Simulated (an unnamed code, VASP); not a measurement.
**Re: VASP beside the unnamed code**

```
Re
1.0
     2.76080    0.00000    0.00000
    -1.38040    2.39092    0.00000
     0.00000    0.00000    4.45820
Re
2
Cartesian
  1.3804 0.7970 3.3436
  0.0000 1.5939 1.1145
```

Alike in both runs: task relaxation of cell and atoms; functional PBE; k mesh 11 × 11 × 6; occupations fermi-dirac, width 0.05 eV; no spin polarisation.

```csv
,VASP,unnamed code
version,VASP 6.6.1,unnamed code
potentials or method,"VASP PAW PBE potentials, release 64 (Re)",unnamed-code PAW
plane-wave cutoff (eV),600,420
valence electrons in the cell,14,30
```

The unnamed code gave:

* relaxed volume (Å³/atom): 14.95
* relaxed length of the cell vector where the two differ most in proportion (Å): 4.484

What did VASP give for the same quantities?

Relaxed volume (Å³/atom): 14.93; relaxed length of the cell vector where the two differ most in proportion (Å): 4.481.

VASP's potentials hold 14 valence electrons a cell and the unnamed code's 30, so a difference there can come from the potentials and not from the codes.

Neither program's run includes spin-orbit coupling. Noted on the unnamed code's run: the plane-wave basis is chosen anew once the cell has moved, so the energies of steps on either side of that aren't comparable.

Time and hardware:

|  | VASP | unnamed code |
| --- | --- | --- |
| wall time | not given | 8.7 s |
| run on | 1 core | 2 threads |
| processor | Intel Xeon 8259CL | Intel Xeon at 2.5 GHz (Skylake/Cascade Lake) |
| launch command | `mpirun -np 1 vasp_std > vasp.out` | `dft run input.yaml --threads 2 --pin off --max-ram 5632MiB --backend cpu --events-out ev --progress --plain --runs-dir out` |

Each time is that of a single run on a shared host, so it is rough. The unnamed code's time covers its whole relaxation, of 5 steps. The unnamed code was a development build.
